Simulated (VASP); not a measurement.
Input of a VASP 6.6.1 run:

File INCAR:

```
SYSTEM = V
PREC = Accurate
ENCUT = 500
EDIFF = 1E-6
ISMEAR = -1
SIGMA = 0.05
LREAL = .FALSE.
LASPH = .TRUE.
NELM = 200
ALGO = Normal
ISIF = 2
LWAVE = .FALSE.
LCHARG = .TRUE.
ISPIN = 2
MAGMOM = 2
LORBIT = 11
LMAXMIX = 4
GGA = PE
LELF = .TRUE.
LVHAR = .TRUE.
NBANDS = 16
GGA_COMPAT = .FALSE.
```

KPOINTS

```
regular mesh
0
G
  13 13 13
  0 0 0
```

File POSCAR:

```
V
1.0
   -1.5079800000      1.5079800000      1.5079800000
    1.5079800000     -1.5079800000      1.5079800000
    1.5079800000      1.5079800000     -1.5079800000
V
1
Direct
    0.0000000000      0.0000000000      0.0000000000
```

Potentials or basis: VASP PAW PBE potentials, release 64 (V_sv).

The run is started by

```console
$ cat potpaw_PBE.64/V_sv/POTCAR > POTCAR
$ mpirun -np 1 vasp_std > vasp.out
```

Estimate the net moment.

0.00 μB per cell.

Predict the pressure.

-3.1 GPa.

Caveat: the cell stands under tension; the moments typed at the start vanished in this run.

Run time: the PBE single point behind this needed 60 s (wall time) on one MPI rank of Intel Xeon (Emerald Rapids). The host was shared, so the time is rough.
